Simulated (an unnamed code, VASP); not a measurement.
AlN in VASP and in the unnamed code

POSCAR

```
AlN
1.0
    3.1600000000      0.0000000000      0.0000000000
   -1.5800000000      2.7366402759      0.0000000000
    0.0000000000      0.0000000000     28.0000000000
Al N
1 1
Direct
    0.3333333333      0.6666666667      0.5101964286
    0.6666666667      0.3333333333      0.4898035714
```

INCAR.step1

```
PREC     = Accurate       # precision mode
ENCUT    = 580            # plane-wave cutoff, eV
ISMEAR   = 0              # smearing method
SIGMA    = 0.02           # smearing width, eV
LREAL    = F              # projectors in reciprocal space
LASPH    = T              # aspherical terms in the spheres
NELM     = 120            # most SCF steps
LDIPOL   = T            
IDIPOL   = 3            
DIPOL    = 0.5 0.5 0.500
NBANDS   = 11             # bands
GGA      = PE             # functional
ALGO     = Normal         # electronic algorithm
EDIFF    = 1E-5           # SCF threshold, eV
LWAVE    = T              # write WAVECAR
LCHARG   = F              # write CHGCAR
GGA_COMPAT= F            
NELMDL   = -8
```

Contents of INCAR.step2:

```
PREC     = Accurate       # precision mode
ENCUT    = 580            # plane-wave cutoff, eV
EDIFF    = 1E-6           # SCF threshold, eV
ISMEAR   = 0              # smearing method
SIGMA    = 0.02           # smearing width, eV
LREAL    = F              # projectors in reciprocal space
LASPH    = T              # aspherical terms in the spheres
NELM     = 120            # most SCF steps
ALGO     = Normal         # electronic algorithm
ISIF     = 2              # what is computed and relaxed
LWAVE    = F              # write WAVECAR
LCHARG   = T              # write CHGCAR
LDIPOL   = T            
IDIPOL   = 3            
DIPOL    = 0.5 0.5 0.500
METAGGA  = R2SCAN         # meta-GGA
LMIXTAU  = T            
LELF     = T              # ELF
LVHAR    = T            
LVACPOTAV= T            
NBANDS   = 11             # bands
ISTART   = 1            
GGA_COMPAT= F
```

The input KPOINTS:

```
regular mesh
0
Gamma
  9 9 1
```

Input for the unnamed code:

```yaml
crystal:
  lattice:
    - [3.16, 0.0, 0.0]
    - [-1.58, 2.7366402759, 0.0]
    - [0.0, 0.0, 28.0]
  atoms:
    - { symbol: Al, position: [0.3333333333, 0.6666666667, 0.5101964286] }
    - { symbol: "N", position: [0.6666666667, 0.3333333333, 0.4898035714] }
  periodic: [true, true, false]
basis:
  ecutwfc: 500
kpoints:
  mp_grid: { grid: [9, 9, 1] }
hamiltonian:
  xc: r2scan
scf:
  occupations: { method: gaussian, width: 0.02 }
output:
  forces: true
  stress: true
  eigenvalues: true
```

Alike in both runs: task single point; functional r2SCAN; k mesh 9 × 9 × 1; occupations gaussian, width 0.02 eV; no spin polarisation.

|  | VASP | unnamed code |
| --- | --- | --- |
| version | VASP 6.6.1 | unnamed code |
| potentials or method | VASP PAW PBE potentials, release 64 (Al, N), cutoff 580 eV | scalar-relativistic, plane waves, PAW |
| valence electrons in the cell | 8 | 8 |

```csv
,VASP,unnamed code,unnamed code less VASP
gap on the k mesh at the Fermi level (eV),1.96,1.95,-0.002
least direct gap on the mesh (eV),1.96,1.95,-0.002
rms of the force components (eV/Å),2.241,2.232,-0.0086
```

VASP's potentials were made for PBE, not for r2SCAN. Atom by atom the forces differ by 0.009 eV/Å (rms over components).

Run times:

- unnamed code: 2.9 s of wall time on 4 threads of an Intel Xeon 6975P-C (Granite Rapids), started by `dft run input.yaml --threads 4 --pin off --max-ram 12288MiB --backend cpu --events-out ev --progress --plain --runs-dir out`.

Each time is that of a single run on a shared host, so it is rough. A run may also have computed things that aren't shown. The unnamed code was a development build.
